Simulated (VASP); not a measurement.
Input of a VASP 6.6.1 run:

Contents of INCAR:

```
PREC = Accurate
ENCUT = 500
EDIFF = 1E-6
ISMEAR = -1
SIGMA = 0.05
LREAL = False
LASPH = True
NELM = 120
ALGO = Normal
ISIF = 2
LWAVE = False
LCHARG = False
GGA = CA
NBANDS = 8
GGA_COMPAT = False
```

The input KPOINTS:

```
Automatic mesh
0
Gamma
  17 17 17
```

POSCAR

```
P
1.0
   -1.2678939286      1.2678939286      1.2678939286
    1.2678939286     -1.2678939286      1.2678939286
    1.2678939286      1.2678939286     -1.2678939286
P
1
Direct
    0.0000000000      0.0000000000      0.0000000000
```

Potentials or basis: VASP PAW LDA potentials, release 64 (P).

Launch:

```console
$ cat potpaw_LDA.64/P/POTCAR > POTCAR
$ mpirun -np 1 vasp_std > vasp.out
```

(1) What does it give for the pressure?

(2) What does it give for the band gap on the k mesh?

Results:

(1) 154.6 GPa.

(2) zero (an odd number of electrons rules out a gap without spin polarisation).

Caveat: the cell stands under pressure; an odd number of electrons without spin polarisation forces a metal; a magnetic or distorted state may lie lower.

The LDA single point behind this needed 3.4 s (wall time) on one MPI rank of Intel Xeon (Emerald Rapids). The host was shared with other jobs.
